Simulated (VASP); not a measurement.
Input of a VASP 6.6.1 run:

INCAR

```
SYSTEM = K2Rb4In2F11
ALGO     = Normal         ! electronic algorithm
EDIFF    = 1E-6           ! SCF threshold, eV
ENCUT    = 520            ! plane-wave cutoff, eV
GGA      = PE             ! functional
GGA_COMPAT= .False.      
ISIF     = 2              ! what is computed and relaxed
ISMEAR   = -1             ! smearing method
LASPH    = .True.         ! aspherical terms in the spheres
LCHARG   = .False.        ! write CHGCAR
LREAL    = .False.        ! projectors in reciprocal space
LWAVE    = .False.        ! write WAVECAR
NBANDS   = 94             ! bands
NELM     = 120            ! most SCF steps
PREC     = Accurate       ! precision mode
SIGMA    = 0.1            ! smearing width, eV
```

KPOINTS

```
k-points
0
Gamma
  3 3 2
  0 0 0
```

The input POSCAR:

```
K2Rb4In2F11
1.0
    0.0000000000      6.3752100000      0.0000000000
    6.3752100000      0.0000000000      0.0000000000
    6.3752100000      6.3752100000     -9.0357300000
In K Rb F
2 2 4 11
Direct
    0.0153916505      0.0154457663     -0.0189665915
   -0.0038574385      0.0007213911      0.5049279914
    0.4951200463      0.4931972861      0.0038174005
    0.5055564876      0.5107164745      0.4935680902
    0.7697815874      0.2655026696      0.2408180634
    0.2414058794      0.7487130897      0.2467623535
    0.7451666475      0.2560059767      0.7517766688
    0.2370819125      0.7428036064      0.7521946760
    0.3089989008      0.8465923290     -0.0196653729
    0.6921695406      0.1491159000      0.0127716300
    0.1728479851      0.2958266792     -0.0067253006
    0.1823504925      0.2651807051      0.2781154373
    0.8043286299      0.7632976678      0.2172090135
    0.3044966470      0.8582937768      0.4732849476
    0.8205236978      0.7304333321      0.4998808065
    0.6896142490      0.1474959502      0.5427606845
    0.1638189345      0.2674611674      0.5151395626
   -0.1646514857     -0.2936569616      0.9960636274
    0.8105228841      0.7279318792      0.7307855591
```

Potentials or basis: VASP PAW PBE potentials, release 64 (In_d, K_sv, Rb_sv, F).

Run with:

```sh
$ cat potpaw_PBE.64/In_d/POTCAR potpaw_PBE.64/K_sv/POTCAR potpaw_PBE.64/Rb_sv/POTCAR potpaw_PBE.64/F/POTCAR > POTCAR
$ mpirun -np 1 vasp_std > vasp.out
```

Q: What does it give for the largest force?

A: 0.061 eV/Å.

Q: What does it give for the band gap on the k mesh?

A: Zero (an odd number of electrons rules out a gap without spin polarisation).

Q: What does it give for the pressure?

A: 3.1 GPa.

Stress tensor (GPa, compression positive):
```
3.30 0.16 0.14
0.16 3.45 0.37
0.14 0.37 2.46
```

Caveat: spin-orbit coupling is left out, which moves the levels of the heavy elements; an odd number of electrons without spin polarisation forces a metal; a magnetic or distorted state may lie lower.

Time and hardware: the PBE single point behind this (19 atoms in its input) needed 8.2 min on one MPI rank of Intel Xeon 8481C. The host was shared, so the time is rough.
